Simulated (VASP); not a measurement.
Wanted: the native input for a VASP 6.6.1 run.

| Property | Result |
| --- | --- |
| Task | single point |
| Functional | PBE |
| Potentials or basis | VASP PAW PBE potentials, release 64 (Dy_3, Be, Se), 4f in core |
| Cutoff | 600 eV |
| k mesh | 12 × 12 × 8 |
| Occupations | gaussian, width 0.1 eV |
| Spin | no spin polarisation |
| Dipole correction | no |
| Further INCAR settings | ALGO = Normal; EDIFF = 1e-06; NBANDS = 28 |

The structure of Dy3Be2Se lies in POSCAR:

```
Dy3Be2Se
1.0
    5.0528905665      0.0000000000      0.0000000000
   -2.5264452832      4.3759315931      0.0000000000
    0.0000000000      0.0000000000      5.6582066773
Dy Be Se
3 2 1
Direct
    0.3333333333      0.6666666667      0.5000000000
    0.6666666667      0.3333333333      0.5000000000
    0.0000000000      0.0000000000      0.0000000000
    0.3333333333      0.6666666667      0.0000000000
    0.6666666667      0.3333333333      0.0000000000
    0.0000000000      0.0000000000      0.5000000000
```

The cell was generated, and may not be a known phase.

One way to write it, as run:

INCAR

```
SYSTEM = Dy3Be2Se
PREC = Accurate
ENCUT = 600
EDIFF = 1E-6
ISMEAR = 0
SIGMA = 0.1
LREAL = .False.
LASPH = .True.
NELM = 200
ALGO = Normal
ISIF = 2
LWAVE = .False.
LCHARG = .False.
GGA = PE
NBANDS = 28
GGA_COMPAT = .False.
LMAXMIX = 6
```

KPOINTS

```
regular mesh
0
Gamma
  12 12 8
  0 0 0
```

Potentials or basis: VASP PAW PBE potentials, release 64 (Dy_3, Be, Se), 4f in core.

The run is started by

```sh
$ cat potpaw_PBE.64/Dy_3/POTCAR potpaw_PBE.64/Be/POTCAR potpaw_PBE.64/Se/POTCAR > POTCAR
$ mpirun -np 1 vasp_std > vasp.out
```

Results of the run:

```json
{
 "Pressure": "0.4 GPa",
 "Band gap on the k mesh": "zero (an odd number of electrons rules out a gap without spin polarisation)"
}
```

Caveat: spin-orbit coupling is left out, which moves the levels of the heavy elements; the 4f electrons are frozen in the core, so they carry no moment and show no levels; the run has no spin polarisation.

Wall time 4.2 min on 1 thread of Intel(R) Xeon(R) 6975P-C (Granite Rapids), on a shared host, peak memory 0.54 GiB.
